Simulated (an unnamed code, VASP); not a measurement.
## TiSi in VASP and in the unnamed code

```
CELL_PARAMETERS angstrom
3.52901 -0.02556 -0.17018
-0.10485 1.77291 2.08122
-0.08050 -1.89978 2.19221
ATOMIC_POSITIONS crystal
Ti 0.00003 0.05056 0.05064
Si 0.49997 0.55094 0.55086
```

Change from the starting cell: all atoms moved at random, sigma 0.15 Å a component, cell strained at random, sigma 0.06; relaxed back.

Alike in both runs: functional r2SCAN; k mesh 10 × 12 × 12; occupations gaussian, width 0.15 eV; no spin polarisation.

The unnamed code relaxed the structure, and its values are those at the end. VASP's run is a single point on that final structure, the one shown.

```csv
,VASP,unnamed code
version,VASP 6.6.1,unnamed code
potentials or method,"VASP PAW PBE potentials, release 64 (Ti_sv, Si)","scalar-relativistic, plane waves, PAW"
plane-wave cutoff (eV),550,500
valence electrons in the cell,16,16
```

|  | VASP | unnamed code | unnamed code less VASP |
| --- | --- | --- | --- |
| gap on the k mesh at the Fermi level (eV) | none | none | - |
| pressure (GPa) | 10.5 | 10.0 | -0.45 |

VASP's potentials were made for PBE, not for r2SCAN. A gap of «none» marks a metal or a gap that the smearing closes. The unnamed code's warnings: stress scf threshold loose.

How long it took:

|  | VASP | unnamed code |
| --- | --- | --- |
| wall time | not given | 194 s |
| run on | 1 core | 1 thread |
| processor | virtual AMD Turin | Intel Xeon Platinum 8375C (Ice Lake) |
| launch command | `mpirun -np 1 vasp_std > vasp.out` | `dft run input.yaml --threads 1 --pin off --max-ram 2560MiB --backend cpu --events-out ev --progress --plain --runs-dir out` |

Each time is that of a single run on a host shared with other jobs, which can slow it. The unnamed code's time covers its whole relaxation, of 4 steps. The unnamed code was a development build. These times show the scale of the cost.
